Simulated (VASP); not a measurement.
# ZnBr3 (I4/mmm) in VASP: notebook

The runs below take ZnBr3 through single point, with PBE.

Program: VASP 6.6.1. These are calculated values, not measurements. Logs are shortened: lines on timing, memory, paths and dates and some standing lists are left out, and cuts for length are marked.

### Step 1. The cell of the first run

The structure is tetragonal, space group I4/mmm (No. 139). The conventional cell has a = 4.525 Å, b = 4.525 Å, c = 10.107 Å, α = 90.00°, β = 90.00°, γ = 90.00°. Within 4.2 Å of Zn (site symmetry 4/mmm) lie 12 Br at 3.20 to 3.39 Å. Br (site symmetry 4/mmm) has 4 Zn at 3.20 Å and 8 Br at 3.39 Å within 4.2 Å. Br (site symmetry -4m2) has 8 Br at 3.20 to 3.39 Å and 4 Zn at 3.39 Å within 4.2 Å.

### Step 2. Single point, PBE

INCAR

```
SYSTEM = ZnBr3
PREC     = Accurate       ! precision mode
ENCUT    = 520            ! plane-wave cutoff, eV
EDIFF    = 1E-6           ! SCF threshold, eV
ISMEAR   = 0              ! smearing method
SIGMA    = 0.1            ! smearing width, eV
LREAL    = .False.        ! projectors in reciprocal space
LASPH    = .True.         ! aspherical terms in the spheres
NELM     = 100            ! most SCF steps
ALGO     = Normal         ! electronic algorithm
ISIF     = 2              ! what is computed and relaxed
LWAVE    = .False.        ! write WAVECAR
LCHARG   = .False.        ! write CHGCAR
GGA      = PE             ! functional
NBANDS   = 24             ! bands
```

KPOINTS

```
regular mesh
0
Gamma
  6 6 6
  0 0 0
```

POSCAR

```
ZnBr3
1.0
   -2.2623906182      2.2623906182      5.0536517705
    2.2623906182     -2.2623906182      5.0536517705
    2.2623906182      2.2623906182     -5.0536517705
Zn Br
1 3
Direct
    0.0000000000      0.0000000000      0.0000000000
    0.5000000000      0.5000000000      0.0000000000
    0.2500000000      0.7500000000      0.5000000000
    0.7500000000      0.2500000000      0.5000000000
```

Potentials or basis: VASP PAW PBE potentials, release 64 (Zn, Br).

On the command line:

```sh
$ cat potpaw_PBE.64/Zn/POTCAR potpaw_PBE.64/Br/POTCAR > POTCAR
$ mpirun -np 1 vasp_std > vasp.out
```

OUTCAR:

```text
SYSTEM = ZnBr3
   PREC = Accurate
   ENCUT = 520
   EDIFF = 1E-6
   ISMEAR = 0
   LREAL = .False.
   LASPH = .True.
   NELM = 100
   ISIF = 2
   GGA = PE

 ion  position               nearest neighbor table
   1  0.000  0.000  0.000-
   2  0.500  0.500  0.000-
   3  0.250  0.750  0.500-
   4  0.750  0.250  0.500-

  LATTYP: Found a body centered tetragonal cell.
 ALAT       =     4.5247812364
 C/A-ratio  =     2.2337662338

  Lattice vectors:

 A1 = (  -2.2623906182,   2.2623906182,   5.0536517705)
 A2 = (   2.2623906182,  -2.2623906182,   5.0536517705)
 A3 = (   2.2623906182,   2.2623906182,  -5.0536517705)

Analysis of symmetry for initial positions (statically):
=====================================================================
 Subroutine PRICEL returns:
 Original cell was already a primitive cell.

 Routine SETGRP: Setting up the symmetry group for a
 body centered tetragonal supercell.

 Subroutine GETGRP returns: Found 16 space group operations
 (whereof 16 operations were pure point group operations)
 out of a pool of 16 trial point group operations.

The static configuration has the point symmetry D_4h.

Analysis of symmetry for dynamics (positions and initial velocities):
=====================================================================
 Subroutine PRICEL returns:
 Original cell was already a primitive cell.

 Routine SETGRP: Setting up the symmetry group for a
 body centered tetragonal supercell.

 Subroutine GETGRP returns: Found 16 space group operations
 (whereof 16 operations were pure point group operations)
 out of a pool of 16 trial point group operations.

The dynamic configuration has the point symmetry D_4h.

 Subroutine INISYM returns: Found 16 space group operations
 (whereof 16 operations are pure point group operations),
 and found     1 'primitive' translations

----------------------------------------------------------------------------------------

                                     Primitive cell

  volume of cell :     103.4667

  direct lattice vectors                    reciprocal lattice vectors
    -2.262390618  2.262390618  5.053651771     0.000000000  0.221005160  0.098938356
     2.262390618 -2.262390618  5.053651771     0.221005160  0.000000000  0.098938356
     2.262390618  2.262390618 -5.053651771     0.221005160  0.221005160  0.000000000

  length of vectors
     5.981322499  5.981322499  5.981322499     0.242140618  0.242140618  0.312548494

  position of ions in fractional coordinates (direct lattice)
     0.000000000  0.000000000  0.000000000
     0.500000000  0.500000000  0.000000000
     0.250000000  0.750000000  0.500000000
     0.750000000  0.250000000  0.500000000

  ion indices of the primitive-cell ions
   primitive index   ion index
                 1           1
                 2           2
                 3           3
                 4           4

----------------------------------------------------------------------------------------

 KPOINTS: regular mesh

Automatic generation of k-mesh.
 Grid dimensions read from file:
 generate k-points for:    6    6    6

 Generating k-lattice:

  Cartesian coordinates                     Fractional coordinates (reciprocal lattice)
     0.000000000  0.036834193  0.016489726     0.166666667  0.000000000  0.000000000
     0.036834193  0.000000000  0.016489726     0.000000000  0.166666667  0.000000000
     0.036834193  0.036834193  0.000000000     0.000000000  0.000000000  0.166666667

  Length of vectors
     0.040356770  0.040356770  0.052091416

  Shift w.r.t. Gamma in fractional coordinates (k-lattice)
     0.000000000  0.000000000  0.000000000

 Subroutine IBZKPT returns following result:
 ===========================================

 Found     30 irreducible k-points:

 Following reciprocal coordinates:
            Coordinates               Weight
  0.000000  0.000000  0.000000      1.000000
  0.166667  0.000000 -0.000000      8.000000
  0.333333  0.000000 -0.000000      8.000000
  0.500000  0.000000 -0.000000      4.000000
  0.166667  0.166667 -0.000000      8.000000
  0.333333  0.166667 -0.000000     16.000000
[... 16 lines left out ...]
 -0.333333 -0.333333  0.166667      8.000000
 -0.166667 -0.333333  0.166667      8.000000
 [... further k-points ...]
   k-points           NKPTS =     30   k-points in BZ     NKDIM =     30   number of bands    NBANDS=     24
   number of dos      NEDOS =    301   number of ions     NIONS =      4
   total plane-waves  NPLWV = 110592
   dimension x,y,z NGX =    48 NGY =   48 NGZ =   48
   dimension x,y,z NGXF=    96 NGYF=   96 NGZF=   96
   ions per type =               1   3
   NGX,Y,Z   is equivalent  to a cutoff of  13.34, 13.34, 13.34 a.u.
   NGXF,Y,Z  is equivalent  to a cutoff of  26.68, 26.68, 26.68 a.u.
 SYSTEM =  ZnBr3
   PREC   = accura    normal or accurate (medium, high low for compatibility)
   ISTART =      0    job   : 0-new  1-cont  2-samecut
   ICHARG =      2    charge: 1-file 2-atom 10-const
   ISPIN  =      1    spin polarized calculation?
   LNONCOLLINEAR =      F non collinear calculations
   LSORBIT =      F    spin-orbit coupling
   LASPH  =      T    aspherical Exc in radial PAW
   ENCUT  =  520.0 eV  38.22 Ry    6.18 a.u.  11.12 11.12 11.12*2*pi/ulx,y,z
   NELM   =    100;   NELMIN=  2; NELMDL= -5     # of ELM steps
   EDIFF  = 0.1E-05   stopping-criterion for ELM
   LREAL  =      F    real-space projection
   EDIFFG = 0.1E-04   stopping-criterion for IOM
   NSW    =      0    number of steps for IOM
   IBRION =     -1    ionic relax: 0-MD 1-quasi-New 2-CG
   NFREE  =      0    steps in history (QN), initial steepest desc. (CG)
   ISIF   =      2    stress and relaxation
   ISYM   =      2    0-nonsym 1-usesym 2-fastsym
   POTIM  = 0.5000    time-step for ionic-motion
   TEBEG  =    0.0;   TEEND  =   0.0 temperature during run
   PSTRESS=    0.0 pullay stress
   NELECT =      33.0000    total number of electrons
   NUPDOWN=      -1.0000    fix difference up-down
   EMIN   =  10.00;   EMAX   =-10.00  energy-range for DOS
   EFERMI =   0.00;   METHOD = LEGACY
   ISMEAR =     0;   SIGMA  =   0.10  broadening in eV -4-tet -1-fermi 0-gaus
   EFERMI_NEDOS =   21; number of points for ismear=-14 and -15
   IALGO  =     38    algorithm
   IMIX   =      4    mixing-type and parameters
     AMIX     =   0.40;   BMIX     =  1.00
     AMIX_MAG =   1.60;   BMIX_MAG =  1.00
  volume/ion in A,a.u.               =      25.87       174.56
  Fermi-wavevector in a.u.,A,eV,Ry     =   1.118526  2.113707 17.022247  1.251100
  Thomas-Fermi vector in A             =   2.255158
   LORBIT       =      0    0 simple, 1 ext, 2 COOP (PROOUT), +10 PAW based schemes
   GGA     = PE    functional components
   LHFCALC =     F    Hartree Fock is set to
   AEXX    =    0.0000 exact exchange contribution
   IVDW    =     0    specifies the selected vdW correction
   LEPSILON=     F    determine dielectric tensor
   LRPA    =     F    only Hartree local field effects (RPA)
 non-spin polarized calculation
 Gauss-broadening in eV      SIGMA  =   0.10
  energy-cutoff  :      520.00
  volume of cell :      103.47
 maximum number of plane-waves:      2803
 NGX is ok and might be reduce to    48

 number of electron      33.0000004 magnetization

 Free energy of the ion-electron system (eV)
  ---------------------------------------------------
  ext. energy  EPLUGINS =         0.00000000
  ---------------------------------------------------
  free energy    TOTEN  =        -4.80808210 eV

  energy without entropy =       -4.78293367  energy(sigma->0) =       -4.79550789

 E-fermi :   1.4057     XC(G=0):  -9.2520

 val. band max:        1.4021815555   @ k =   0.0000   0.0000   0.0000
 cond. band min:       1.4079010567   @ k =  -0.3333  -0.3333   0.3333
 fundamental gap:      0.0057195012
 Fermi energy:         1.4057405526

 k-point     1 :       0.0000    0.0000    0.0000
  band No.  band energies     occupation
      1     -13.6951      2.00000
      2     -12.1438      2.00000
      3     -11.9498      2.00000
      4      -5.1367      2.00000
      5      -5.1327      2.00000
      6      -5.1326      2.00000
[... 16 lines left out ...]
     23       9.8865      0.00000
     24      10.1279      0.00000

 k-point     2 :       0.1667    0.0000   -0.0000
  band No.  band energies     occupation
      1     -13.5847      2.00000
      2     -12.1719      2.00000
      3     -12.0562      2.00000
      4      -5.1358      2.00000
      5      -5.1294      2.00000
      6      -5.1294      2.00000
[... 16 lines left out ...]
     23       9.9264      0.00000
     24      10.7426      0.00000

 k-point     3 :       0.3333    0.0000   -0.0000
  band No.  band energies     occupation
      1     -13.2808      2.00000
      2     -12.3893      2.00000
      3     -12.1923      2.00000
      4      -5.1477      2.00000
      5      -5.1421      2.00000
      6      -5.1299      2.00000
[... 16 lines left out ...]
     23      11.0298      0.00000
     24      11.2703      0.00000

 k-point     4 :       0.5000    0.0000   -0.0000
  band No.  band energies     occupation
      1     -12.9439      2.00000
      2     -12.7276      2.00000
      3     -12.2165      2.00000
      4      -5.1581      2.00000
      5      -5.1536      2.00000
      6      -5.1311      2.00000
[... 16 lines left out ...]
     23      11.3531      0.00000
     24      11.7582      0.00000

 k-point     5 :       0.1667    0.1667   -0.0000
  band No.  band energies     occupation
      1     -13.4539      2.00000
      2     -12.2341      2.00000
      3     -12.1461      2.00000
      4      -5.1368      2.00000
      5      -5.1329      2.00000
      6      -5.1284      2.00000
[... 451 lines left out ...]
 k-point    22 :      -0.1667    0.5000    0.1667
  band No.  band energies     occupation
      1     -13.1540      2.00000
      2     -12.5204      2.00000
      3     -12.2231      2.00000
      4      -5.1425      2.00000
      5      -5.1424      2.00000
      6      -5.1273      2.00000
[... 16 lines left out ...]
     23      10.4532      0.00000
     24      10.5764      0.00000

 k-point    23 :      -0.3333   -0.3333    0.1667
  band No.  band energies     occupation
      1     -13.3188      2.00000
      2     -12.4125      2.00000
      3     -12.1543      2.00000
      4      -5.1343      2.00000
      5      -5.1248      2.00000
      6      -5.1194      2.00000
[... 16 lines left out ...]
     23       9.4450      0.00000
     24      10.2388      0.00000

 k-point    24 :      -0.1667   -0.3333    0.1667
  band No.  band energies     occupation
      1     -13.4778      2.00000
      2     -12.3261      2.00000
      3     -12.0596      2.00000
      4      -5.1306      2.00000
      5      -5.1239      2.00000
      6      -5.1211      2.00000
[... 16 lines left out ...]
     23       9.7952      0.00000
     24      10.0768      0.00000

 [... further k-points ...]

------------------------ aborting loop because EDIFF is reached ----------------------------------------

  FORCE on cell =-STRESS in cart. coord.  units (eV):
  Direction    XX          YY          ZZ          XY          YZ          ZX
  --------------------------------------------------------------------------------------
  -------------------------------------------------------------------------------------
  Total       -2.0537874     -2.0537874      2.2687656      0.0000000     -0.0000000      0.0000000
  in kB      -31.8028167    -31.8028167     35.1317447      0.0000000     -0.0000000      0.0000000
  external PRESSURE =      -9.4912962 kB  Pullay stress =       0.0000000 kB

 VOLUME and BASIS-vectors are now :
 -----------------------------------------------------------------------------
  energy-cutoff  :      520.00
  volume of cell :      103.47
      direct lattice vectors                 reciprocal lattice vectors
    -2.262390618  2.262390618  5.053651771     0.000000000  0.221005160  0.098938356
     2.262390618 -2.262390618  5.053651771     0.221005160  0.000000000  0.098938356
     2.262390618  2.262390618 -5.053651771     0.221005160  0.221005160  0.000000000

 POSITION                                       TOTAL-FORCE (eV/Angst)
 -----------------------------------------------------------------------------------
      0.00000      0.00000      0.00000        -0.000000     -0.000000     -0.000000
      0.00000      0.00000      5.05365        -0.000000     -0.000000     -0.000000
      2.26239     -0.00000      2.52683         0.000000     -0.000000      0.000000
     -0.00000      2.26239      2.52683        -0.000000      0.000000      0.000000
 -----------------------------------------------------------------------------------
    total drift:                                0.000000     -0.000000      0.000000

  FREE ENERGIE OF THE ION-ELECTRON SYSTEM (eV)
  ---------------------------------------------------
  free  energy   TOTEN  =        -4.8080821007 eV

  energy  without entropy=       -4.7829336700  energy(sigma->0) =       -4.79550789
```

Wall time 3.5 min (1 thread of AMD EPYC 7R43 (Zen 3), shared host); peak memory 0.3 GiB.

What came out:

```
Free energy            : -4.8081 eV
Pressure               : -0.9 GPa
Band gap on the k mesh : zero (an odd number of electrons rules out a gap without spin polarisation)
```

Stress tensor (GPa, compression positive):
```
-3.18  0.00  0.00
 0.00 -3.18  0.00
 0.00  0.00  3.51
```

Levels at points of the mesh, in eV from the Fermi level:
```
           k point  band 15  band 16  band 17  band 18  band 19  band 20
(0.00, 0.00, 0.00)    -1.42    -0.16     0.00     0.00     5.10     6.50
(0.50, 0.00, 0.00)    -1.07    -1.01    -0.03     1.22     4.07     4.85
(0.50, 0.50, 0.00)    -0.78    -0.11     0.52     0.53     5.23     6.37
(0.50, 0.50, 0.50)    -1.15    -0.01    -0.01     0.59     4.96     6.59
```

Caveat: the stress differs along the axes, from -3 to 4 GPa; an odd number of electrons without spin polarisation forces a metal; a magnetic or distorted state may lie lower.

### Step 3. Single point, PBE

This run uses another cell than the first one, of 30.80 Å³/atom.

INCAR

```
SYSTEM = ZnBr3
PREC = Accurate
ENCUT = 520
EDIFF = 1E-6
ISMEAR = 0
SIGMA = 0.1
LREAL = .FALSE.
LASPH = .TRUE.
NELM = 60
ALGO = Normal
ISIF = 2
LWAVE = .FALSE.
LCHARG = .FALSE.
GGA = PE
NBANDS = 24
```

KPOINTS

```
Automatic mesh
0
G
  14 14 14
  0 0 0
```

POSCAR

```
ZnBr3
1.0
   -2.0067370620      2.0067370620      7.6475207614
    2.0067370620     -2.0067370620      7.6475207614
    2.0067370620      2.0067370620     -7.6475207614
Zn Br
1 3
Direct
    0.0000000000      0.0000000000      0.0000000000
    0.5000000000      0.5000000000      0.0000000000
    0.2500000000      0.7500000000      0.5000000000
    0.7500000000      0.2500000000      0.5000000000
```

Potentials or basis: VASP PAW PBE potentials, release 64 (Zn, Br).

On the command line:

```sh
$ cat potpaw_PBE.64/Zn/POTCAR potpaw_PBE.64/Br/POTCAR > POTCAR
$ mpirun -np 1 vasp_std > vasp.out
```

It took 83 min on 1 thread of AMD EPYC 7R43 (Zen 3), shared host; peak memory 0.98 GiB.

Results (log left out):

```
Free energy            : -6.1074 eV
Pressure               : 0.0 GPa
Band gap on the k mesh : zero (an odd number of electrons rules out a gap without spin polarisation)
```

Levels at points of the mesh, in eV from the Fermi level:
```tsv
k point	band 14	band 15	band 16	band 17	band 18	band 19
(0.00, 0.00, 0.00)	-2.72	-1.90	-0.99	0.68	0.68	4.33
(0.50, 0.00, 0.00)	-2.69	-2.67	-2.48	-2.26	1.96	2.89
(0.50, 0.50, 0.00)	-2.38	-2.30	-1.79	1.68	1.68	4.06
(0.50, 0.50, 0.50)	-3.28	-1.66	-0.99	0.68	0.68	3.73
```

Caveat: an odd number of electrons without spin polarisation forces a metal; a magnetic or distorted state may lie lower.

The gap in the log of VASP goes by the Fermi energy; the results here count the filled bands.